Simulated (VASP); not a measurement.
Here is a VASP 6.6.1 calculation.

Contents of INCAR:

```
SYSTEM = WSe2
PREC = Accurate
ENCUT = 500
EDIFF = 1E-6
ISMEAR = 0
SIGMA = 0.01
LREAL = .False.
LASPH = .True.
NELM = 120
ALGO = Normal
ISIF = 2
LWAVE = .False.
LCHARG = .False.
NBANDS = 35
GGA_COMPAT = .False.
```

Contents of KPOINTS:

```
regular mesh
0
Gamma
  6 6 2
  0 0 0
```

The input POSCAR:

```
WSe2
1.0
    3.2659373874      0.0000000000      0.0000000000
   -1.6329686937      2.8283847446      0.0000000000
    0.0000000000      0.0000000000     12.8856633972
W Se
2 4
Direct
    0.3333333333      0.6666666667      0.2500000000
    0.6666666667      0.3333333333      0.7500000000
    0.3333333333      0.6666666667      0.6210581486
    0.6666666667      0.3333333333      0.1210581486
    0.3333333333      0.6666666667      0.8789418514
    0.6666666667      0.3333333333      0.3789418514
```

Potentials or basis: VASP PAW LDA potentials, release 64 (W_sv, Se).

Launch:

```sh
$ cat potpaw_LDA.64/W_sv/POTCAR potpaw_LDA.64/Se/POTCAR > POTCAR
$ mpirun -np 1 vasp_std > vasp.out
```

(1) Estimate the band gap on the k mesh.

(2) Estimate the pressure.

Answers

(1) 0.90 eV (least direct gap 1.56 eV).

(2) -0.2 GPa.

Caveat: spin-orbit coupling is left out, which moves the levels of the heavy elements.

The LDA single point behind this (6 atoms in its input) took 46 s (wall time) on one MPI rank of Intel Xeon (Emerald Rapids). The host was shared with other jobs.
